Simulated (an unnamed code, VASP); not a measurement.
One calculation of VH, two programs

```
V H
1.0
     0.00000    1.92501    1.92501
     1.92501    0.00000    1.92501
     1.92501    1.92501    0.00000
V H
1 1
Direct
  0.00000 0.00000 0.00000
  0.50000 0.50000 0.50000
```

Alike in both runs: functional BLYP; dispersion D3(BJ); k mesh 12 × 12 × 12; occupations fermi-dirac, width 0.1 eV; collinear spin.

The unnamed code relaxed the structure, and its values are those at the end. VASP's run is a single point on that final structure, the one shown.

|  | VASP | unnamed code |
| --- | --- | --- |
| version | VASP 6.6.1 | unnamed code |
| potentials or method | VASP PAW PBE potentials, release 64 (V_sv, H), cutoff 520 eV | plane waves, PAW |
| valence electrons in the cell | 14 | 14 |

|  | VASP | unnamed code | unnamed code less VASP |
| --- | --- | --- | --- |
| pressure (GPa) | 0.3 | 0.0 | -0.27 |
| net moment per atom (μB) | 0.00 | 0.00 | 0.000 |

VASP's potentials were made for PBE, not for BLYP. The unnamed code's warnings: seeded moment not kept, stress scf threshold loose.
